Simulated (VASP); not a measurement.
# AcAs in VASP: notebook, part 2 of 2

VASP 6.6.1.

## Step 3: Relaxation of shape and atoms at fixed volume, PBEsol

Input file INCAR:

```
PREC = Accurate
ENCUT = 600
EDIFF = 1E-7
ISMEAR = 0
SIGMA = 0.05
LREAL = F
LASPH = T
NELM = 100
ALGO = Normal
ISIF = 4
LWAVE = F
LCHARG = F
GGA = PS
IBRION = 2
NSW = 60
EDIFFG = -0.01
```

Input file KPOINTS:

```
Automatic mesh
0
Gamma
  8 8 6
```

Input file POSCAR:

```
AcAs
1.0
    5.3264796756      0.0000000001      0.0000000000
   -2.6632398379      4.6128667118      0.0000000000
    0.0000000000      0.0000000000      6.3730908748
Ac As
2 2
Direct
    0.6666666667      0.3333333333      0.0625690682
    0.3333333333      0.6666666667      0.5625690682
    0.6666666667      0.3333333333      0.5626309318
    0.3333333333      0.6666666667      0.0626309318
```

Potentials or basis: VASP PAW PBE potentials, release 64 (Ac, As).

Launch:

```bash
> cat potpaw_PBE.64/Ac/POTCAR potpaw_PBE.64/As/POTCAR > POTCAR
> mpirun -np 1 vasp_std > vasp.out
```

OUTCAR:

```text
PREC = Accurate
   ENCUT = 600
   EDIFF = 1E-7
   ISMEAR = 0
   LREAL = F
   LASPH = T
   NELM = 100
   ISIF = 4
   GGA = PS
   IBRION = 2
   NSW = 60
   EDIFFG = -0.01

 ion  position               nearest neighbor table
   1  0.667  0.333  0.063-   4 3.08   4 3.08   4 3.08   3 3.19   3 3.19
   2  0.333  0.667  0.563-   3 3.08   3 3.08   3 3.08   4 3.19   4 3.19
   3  0.667  0.333  0.563-   2 3.08   2 3.08   2 3.08   1 3.19   1 3.19
   4  0.333  0.667  0.063-   1 3.08   1 3.08   1 3.08   2 3.19   2 3.19

  LATTYP: Found a hexagonal cell.
 ALAT       =     5.3264796756
 C/A-ratio  =     1.1964921042

  Lattice vectors:

 A1 = (   5.3264796756,   0.0000000001,   0.0000000000)
 A2 = (  -2.6632398379,   4.6128667118,   0.0000000000)
 A3 = (   0.0000000000,   0.0000000000,   6.3730908748)

Analysis of symmetry for initial positions (statically):
=====================================================================
 Subroutine PRICEL returns:
 Original cell was already a primitive cell.

 Routine SETGRP: Setting up the symmetry group for a
 hexagonal supercell.

 Subroutine GETGRP returns: Found 12 space group operations
 (whereof  6 operations were pure point group operations)
 out of a pool of 24 trial point group operations.

The static configuration has the point symmetry C_3v.
 The point group associated with its full space group is C_6v.

Analysis of symmetry for dynamics (positions and initial velocities):
=====================================================================
 Subroutine PRICEL returns:
 Original cell was already a primitive cell.

 Routine SETGRP: Setting up the symmetry group for a
 hexagonal supercell.

 Subroutine GETGRP returns: Found 12 space group operations
 (whereof  6 operations were pure point group operations)
 out of a pool of 24 trial point group operations.

The dynamic configuration has the point symmetry C_3v.
 The point group associated with its full space group is C_6v.

 Subroutine INISYM returns: Found 12 space group operations
 (whereof  6 operations are pure point group operations),
 and found     1 'primitive' translations

----------------------------------------------------------------------------------------

                                     Primitive cell

  volume of cell :     156.5890

  direct lattice vectors                    reciprocal lattice vectors
     5.326479676  0.000000000  0.000000000     0.187741259  0.108392466  0.000000000
    -2.663239838  4.612866712  0.000000000    -0.000000000  0.216784933  0.000000000
     0.000000000  0.000000000  6.373090875     0.000000000  0.000000000  0.156909735

  length of vectors
     5.326479676  5.326479676  6.373090875     0.216784933  0.216784933  0.156909735

  position of ions in fractional coordinates (direct lattice)
     0.666666667  0.333333333  0.062569068
     0.333333333  0.666666667  0.562569068
     0.666666667  0.333333333  0.562630932
     0.333333333  0.666666667  0.062630932

  ion indices of the primitive-cell ions
   primitive index   ion index
                 1           1
                 2           2
                 3           3
                 4           4

----------------------------------------------------------------------------------------

[... 30 lines left out ...]
  0.500000  0.000000  0.000000      3.000000
  0.125000  0.125000  0.000000      6.000000
[... 16 lines left out ...]
  0.250000  0.000000  0.333333     12.000000
  0.375000  0.000000  0.333333     12.000000
 [... further k-points ...]
   k-points           NKPTS =     40   k-points in BZ     NKDIM =     40   number of bands    NBANDS=     20
   number of dos      NEDOS =    301   number of ions     NIONS =      4
   total plane-waves  NPLWV = 124416
   dimension x,y,z NGX =    48 NGY =   48 NGZ =   54
   dimension x,y,z NGXF=    96 NGYF=   96 NGZF=  108
   ions per type =               2   2
   NGX,Y,Z   is equivalent  to a cutoff of  14.98, 14.98, 14.09 a.u.
   NGXF,Y,Z  is equivalent  to a cutoff of  29.96, 29.96, 28.17 a.u.
 SYSTEM =  unknown system
   PREC   = accura    normal or accurate (medium, high low for compatibility)
   ISTART =      0    job   : 0-new  1-cont  2-samecut
   ICHARG =      2    charge: 1-file 2-atom 10-const
   ISPIN  =      1    spin polarized calculation?
   LNONCOLLINEAR =      F non collinear calculations
   LSORBIT =      F    spin-orbit coupling
   LASPH  =      T    aspherical Exc in radial PAW
   ENCUT  =  600.0 eV  44.10 Ry    6.64 a.u.  10.64 10.64 12.73*2*pi/ulx,y,z
   NELM   =    100;   NELMIN=  2; NELMDL= -5     # of ELM steps
   EDIFF  = 0.1E-06   stopping-criterion for ELM
   LREAL  =      F    real-space projection
   EDIFFG = -.1E-01   stopping-criterion for IOM
   NSW    =     60    number of steps for IOM
   IBRION =      2    ionic relax: 0-MD 1-quasi-New 2-CG
   NFREE  =      1    steps in history (QN), initial steepest desc. (CG)
   ISIF   =      4    stress and relaxation
   ISYM   =      2    0-nonsym 1-usesym 2-fastsym
   POTIM  = 0.5000    time-step for ionic-motion
   TEBEG  =    0.0;   TEEND  =   0.0 temperature during run
   PSTRESS=    0.0 pullay stress
   NELECT =      32.0000    total number of electrons
   NUPDOWN=      -1.0000    fix difference up-down
   EMIN   =  10.00;   EMAX   =-10.00  energy-range for DOS
[... 5 lines left out ...]
     AMIX     =   0.40;   BMIX     =  1.00
     AMIX_MAG =   1.60;   BMIX_MAG =  1.00
  volume/ion in A,a.u.               =      39.15       264.18
  Fermi-wavevector in a.u.,A,eV,Ry     =   0.964283  1.822230 12.651258  0.929841
  Thomas-Fermi vector in A             =   2.093901
   LORBIT       =      0    0 simple, 1 ext, 2 COOP (PROOUT), +10 PAW based schemes
   GGA     = PS    functional components
   LHFCALC =     F    Hartree Fock is set to
   AEXX    =    0.0000 exact exchange contribution
   IVDW    =     0    specifies the selected vdW correction
   LEPSILON=     F    determine dielectric tensor
   LRPA    =     F    only Hartree local field effects (RPA)
 conjugate gradient relaxation of ions
 non-spin polarized calculation
 Gauss-broadening in eV      SIGMA  =   0.05
  energy-cutoff  :      600.00
  volume of cell :      156.59
 maximum number of plane-waves:      5271
 NGX is ok and might be reduce to    48
   NGX = 21   NGY = 21   NGZ = 25

--------------------------------------- Ionic step        1  -------------------------------------------

 number of electron      32.0000000 magnetization

 Free energy of the ion-electron system (eV)
  ---------------------------------------------------
  ext. energy  EPLUGINS =         0.00000000
  ---------------------------------------------------
  free energy    TOTEN  =       -23.97616264 eV

  energy without entropy =      -23.97616263  energy(sigma->0) =      -23.97616263

------------------------ aborting loop because EDIFF is reached ----------------------------------------

  FORCE on cell =-STRESS in cart. coord.  units (eV):
  Direction    XX          YY          ZZ          XY          YZ          ZX
  --------------------------------------------------------------------------------------
  -------------------------------------------------------------------------------------
  Total        0.0779519      0.0779519     -1.0431770     -0.0000000     -0.0000000      0.0000000
  in kB        0.7975830      0.7975830    -10.6735111     -0.0000000     -0.0000000      0.0000000
  external PRESSURE =      -3.0261150 kB  Pullay stress =       0.0000000 kB
[... 63 lines left out ...]
--------------------------------------- Ionic step        3  -------------------------------------------

 number of electron      32.0000000 magnetization

 Free energy of the ion-electron system (eV)
  ---------------------------------------------------
  ext. energy  EPLUGINS =         0.00000000
  ---------------------------------------------------
  free energy    TOTEN  =       -23.98021178 eV

  energy without entropy =      -23.98021173  energy(sigma->0) =      -23.98021175

 E-fermi :   3.6937     XC(G=0):  -8.6419

 val. band max:        3.5526641466   @ k =   0.0000   0.0000   0.0000
 cond. band min:       3.8491968306   @ k =   0.3750   0.2500   0.0000
 fundamental gap:      0.2965326840
 Fermi energy:         3.6937489153

 k-point     1 :       0.0000    0.0000    0.0000
  band No.  band energies     occupation
      1     -31.2589      2.00000
      2     -31.2312      2.00000
      3     -11.2919      2.00000
      4     -11.1306      2.00000
      5     -11.1306      2.00000
      6     -10.9573      2.00000
[... 541 lines left out ...]
     19       5.8207      0.00000
     20       6.8347      0.00000

 [... further k-points ...]

------------------------ aborting loop because EDIFF is reached ----------------------------------------

  FORCE on cell =-STRESS in cart. coord.  units (eV):
  Direction    XX          YY          ZZ          XY          YZ          ZX
  --------------------------------------------------------------------------------------
  -------------------------------------------------------------------------------------
  Total       -0.2179799     -0.2179799     -0.2154686      0.0000000      0.0000000     -0.0000000
  in kB       -2.2303127     -2.2303127     -2.2046179      0.0000000      0.0000000     -0.0000000
  external PRESSURE =      -2.2217478 kB  Pullay stress =       0.0000000 kB
[... 19 lines left out ...]
  FREE ENERGIE OF THE ION-ELECTRON SYSTEM (eV)
  ---------------------------------------------------
  free  energy   TOTEN  =       -23.9802117797 eV

  energy  without entropy=      -23.9802117261  energy(sigma->0) =      -23.98021175

 reached required accuracy - stopping structural energy minimisation
```

CONTCAR:

```text
AcAs
   1.00000000000000
     5.3456396542799292    0.0000000001003481    0.0000000000000000
    -2.6728198272403345    4.6294597400728117    0.0000000000000000
     0.0000000000000000   -0.0000000000000000    6.3274875564521551
  Ac              As
     2     2
Direct
     0.6666666667000030    0.3333333332999970    0.0625727390993009
     0.3333333332999970    0.6666666667000030    0.5625727390993009
     0.6666666667000030    0.3333333332999970    0.5626272609006986
     0.3333333332999970    0.6666666667000030    0.0626272609006986

  0.00000000E+00  0.00000000E+00  0.00000000E+00
  0.00000000E+00  0.00000000E+00  0.00000000E+00
  0.00000000E+00  0.00000000E+00  0.00000000E+00
  0.00000000E+00  0.00000000E+00  0.00000000E+00
```

Run time: 6 min. Hardware: 1 thread of Intel Xeon Platinum 8375C at 2.90GHz (Ice Lake), shared host; peak memory 0.49 GiB.

Results:

| Item | Value |
| --- | --- |
| Free energy | -23.9802 eV |
| Energy gained by relaxing | 1.0 meV/atom |
| Ionic steps | 3 |
| Pressure after relaxing | -0.2 GPa |
| Band gap on the k mesh | 0.30 eV (least direct gap 0.52 eV) |

The path:
| step | energy change (eV) | largest force (eV/Å) | pressure (GPa) | volume (Å³) |
| --- | --- | --- | --- | --- |
| 1 | 0.0000 | 0.0006 | -0.30 | 156.59 |
| 2 | -0.0038 | 0.0007 | -0.20 | 156.59 |
| 3 | -0.0040 | 0.0007 | -0.22 | 156.59 |

Final structure:
```cif
data_structure
_symmetry_space_group_name_H-M 'P 1'
_symmetry_Int_Tables_number 1
_cell_length_a 5.3456
_cell_length_b 5.3456
_cell_length_c 6.3275
_cell_angle_alpha 90.000
_cell_angle_beta 90.000
_cell_angle_gamma 120.000
_cell_volume 156.59
loop_
_atom_site_label
_atom_site_type_symbol
_atom_site_fract_x
_atom_site_fract_y
_atom_site_fract_z
_atom_site_occupancy
Ac1 Ac 0.66667 0.33333 0.06257 1
Ac2 Ac 0.33333 0.66667 0.56257 1
As1 As 0.66667 0.33333 0.56263 1
As2 As 0.33333 0.66667 0.06263 1
```

Caveat: the PAW data sets were made with another functional, which shifts forces and pressure a little; spin-orbit coupling is left out, which moves the levels of the heavy elements. A k mesh can miss the band edges.
